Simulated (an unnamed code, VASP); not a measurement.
## Pt in VASP and in the unnamed code

```
Pt
1.0
     2.70829    0.00000    0.00000
    -1.35415    2.34545    0.00000
     0.00000    0.00000    9.35302
Pt
4
Direct
  0.63935 0.35550 0.37500
  0.63935 0.35550 0.87500
  0.36065 0.64450 0.12500
  0.36065 0.64450 0.62500
```

Change from the starting cell: mode 1 frozen in at -0.104 Å and mode 2 at +0.052 Å (largest displacements).

Alike in both runs: task single point; functional LDA; k mesh 18 × 18 × 6; occupations gaussian, width 0.15 eV; no spin polarisation.

|  | VASP | unnamed code |
| --- | --- | --- |
| version | VASP 6.6.1 | unnamed code |
| potentials or method | VASP PAW LDA potentials, release 64 (Pt_sv_GW) | scalar-relativistic, plane waves, PAW |
| plane-wave cutoff (eV) | 570 | 420 |
| valence electrons in the cell | 72 | 72 |

```tsv
	VASP	unnamed code	unnamed code less VASP
gap on the k mesh at the Fermi level (eV)	none	none	-
pressure (GPa)	0.5	0.9	+0.42
traceless stress, the component that is largest in VASP (GPa)	-1.57	-1.63	-0.064
rms of the force components (eV/Å)	0.105	0.098	-0.0071
```

The unnamed code warns that its potentials were made for another functional, while VASP's fit it. LDA's correlation is that of Perdew and Zunger in VASP and of Perdew and Wang (1992) in the unnamed code. Atom by atom the forces differ by 0.007 eV/Å (rms over components). A gap of «none» marks a metal or a gap that the smearing closes.

Neither program's run includes spin-orbit coupling.

Cost of the runs:

|  | VASP | unnamed code |
| --- | --- | --- |
| wall time | not given | 19 s |
| run on | 1 core | 4 threads |
| processor | Intel Xeon 6975P-C (Granite Rapids) | Arm Neoverse V1 |
| launch command | `mpirun -np 1 vasp_std > vasp.out` | `dft run input.yaml --threads 4 --pin off --max-ram 8192MiB --backend cpu --events-out ev --progress --plain --runs-dir out` |

Each run was timed once on a shared host, so it is rough. A time includes anything else that the run computed. The unnamed code was a development build. These times show the scale of the cost.
